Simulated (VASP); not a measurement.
Wanted: the native input for a VASP 6.6.1 run.

```yaml
Task: single point
Functional: PBE
Potentials_or_basis: VASP PAW PBE potentials, release 64 (P, Al, Bi_d)
Cutoff: 520 eV
k_mesh: 6 × 6 × 4
Occupations: fermi-dirac, width 0.02 eV
Spin: no spin polarisation
Dipole_correction: no
Further_INCAR_settings: ALGO = Normal; EDIFF = 1e-06; NBANDS = 21
```

The structure of Al2BiP lies in POSCAR:

```
Al2BiP
1.0
    4.1966246645      0.0000000000      0.0000000000
    0.0000000000      4.1966246645      0.0000000000
    0.0000000000      0.0000000000      5.9798491349
P Al Bi
1 2 1
Direct
    0.0000000000      0.0000000000      0.0000000000
    0.0000000000      0.5000000000      0.7848829027
    0.5000000000      0.0000000000      0.2151170973
    0.5000000000      0.5000000000      0.5000000000
```

The input as run:

INCAR

```
SYSTEM = Al2BiP
ALGO = Normal
EDIFF = 1E-6
ENCUT = 520
GGA = PE
ISIF = 2
ISMEAR = -1
LASPH = .TRUE.
LCHARG = .FALSE.
LREAL = .FALSE.
LWAVE = .FALSE.
NBANDS = 21
NELM = 100
PREC = Accurate
SIGMA = 0.02
```

KPOINTS

```
k-points
0
G
  6 6 4
  0 0 0
```

Potentials or basis: VASP PAW PBE potentials, release 64 (P, Al, Bi_d).

Run with:

```console
$ cat potpaw_PBE.64/P/POTCAR potpaw_PBE.64/Al/POTCAR potpaw_PBE.64/Bi_d/POTCAR > POTCAR
$ mpirun -np 1 vasp_std > vasp.out
```

Results of the run:

```yaml
Pressure: -0.1 GPa
Band_gap_on_the_k_mesh: 0.10 eV
```

Caveat: spin-orbit coupling is left out, which moves the levels of the heavy elements.

It took 50 s on 1 thread of Intel(R) Xeon(R) Platinum 8259CL CPU @ 2.50GHz (Skylake/Cascade Lake) (shared host), peak memory 0.24 GiB.
